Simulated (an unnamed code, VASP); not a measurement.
**Two plane-wave programs on Ag**

```xyz
2
Lattice="2.8745 0.0000 0.0000 -1.4372 2.4894 0.0000 0.0000 0.0000 4.6824" Properties=species:S:1:pos:R:3 pbc="T T T"
Ag    0.0000    1.6596    1.1706
Ag    1.4372    0.8298    3.5118
```

Alike in both runs: task relaxation of cell and atoms; functional PBEsol; k mesh 18 × 18 × 10; occupations gaussian, width 0.1 eV; no spin polarisation.

```csv
,VASP,unnamed code
version,VASP 6.6.1,unnamed code
potentials or method,"VASP PAW PBE potentials, release 64 (Ag)","scalar-relativistic, plane waves, PAW"
plane-wave cutoff (eV),600,420
valence electrons in the cell,22,38
```

```tsv
	VASP	unnamed code	unnamed code less VASP
gap on the k mesh at the Fermi level, each at its own relaxed structure (eV)	none	none	-
relaxed volume (Å³/atom)	16.66	16.69	+0.029
relaxed length of the cell vector where the two differ most in proportion (Å)	2.865	2.868	+0.0028
```

VASP's potentials were made for PBE, not for PBEsol. A gap of «none» marks a metal or a gap that the smearing closes. VASP's potentials hold 22 valence electrons a cell and the unnamed code's 38, so a difference there can come from the potentials and not from the codes.

How long it took:

|  | VASP | unnamed code |
| --- | --- | --- |
| wall time | not given | 19 s |
| run on | 1 core | 1 thread |
| processor | virtual AMD Turin | Intel Xeon Platinum 8488C (Sapphire Rapids) |
| launch command | `mpirun -np 1 vasp_std > vasp.out` | `dft run input.yaml --threads 1 --pin off --max-ram 2560MiB --backend cpu --events-out ev --progress --plain --runs-dir out` |

Each time is that of a single run on a shared host, so it is rough. The unnamed code's time covers its whole relaxation, of 4 steps. The unnamed code was a development build. These times show the scale of the cost.
